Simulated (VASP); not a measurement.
Input of a VASP 6.6.1 run:

Contents of POSCAR:

```
SrBrCl
1.0
    4.4938013376      0.0000000000      0.0000000000
   -2.2469006688      3.8917461179      0.0000000000
    0.0000000000      0.0000000000     30.8878841560
Sr Cl Br
1 1 1
Direct
    0.0000000000      0.0000000000      0.2941383996
    0.3333333333      0.6666666667      0.3379211327
    0.6666666667      0.3333333333      0.2420696203
```

INCAR.step1

```
ALGO = Normal ; DIPOL = 0.5 0.5 0.291
EDIFF = 1E-5 ; ENCUT = 400
GGA = PE ; GGA_COMPAT = F
IDIPOL = 3 ; ISIF = 2
ISMEAR = 0 ; LASPH = T
LCHARG = F ; LDIPOL = T
LREAL = F ; LWAVE = T
NBANDS = 19 ; NELM = 120
NELMDL = -8 ; PREC = Accurate
SIGMA = 0.01
```

Contents of INCAR.step2:

```
AEXX = 0.25 ; ALGO = Normal
DIPOL = 0.5 0.5 0.291 ; EDIFF = 1E-6
ENCUT = 400 ; GGA = PE
GGA_COMPAT = F ; IDIPOL = 3
ISIF = 2 ; ISMEAR = 0
ISTART = 1 ; LASPH = T
LCHARG = F ; LDIPOL = T
LHFCALC = T ; LREAL = F
LWAVE = F ; NBANDS = 19
NELM = 120 ; PREC = Accurate
PRECFOCK = Normal ; SIGMA = 0.01
```

File KPOINTS:

```
k-points
0
Gamma
  6 6 1
```

Potentials or basis: VASP PAW PBE potentials, release 64 (Sr_sv, Cl, Br).

Command:

```sh
$ cat potpaw_PBE.64/Sr_sv/POTCAR potpaw_PBE.64/Cl/POTCAR potpaw_PBE.64/Br/POTCAR > POTCAR
$ cp INCAR.step1 INCAR
$ mpirun -np 1 vasp_std > vasp.out
$ cp INCAR.step2 INCAR
$ mpirun -np 1 vasp_std > vasp.out
```

Problem. What does it give for the band gap on the k mesh?

Solution. 7.27 eV.

Forces in eV/Å, atoms in the order of the input:
```
Sr   0.000  0.000  0.002
Cl   0.000  0.000 -0.003
Br   0.000  0.000  0.000
```

Caveat: the PAW data sets were made with another functional, which shifts forces and pressure a little.

Run time: the PBE0 single point behind this (3 atoms in its input) needed 51 min (wall time) on one MPI rank of Intel Xeon 8259CL. The host was shared with other jobs, which can slow a run.
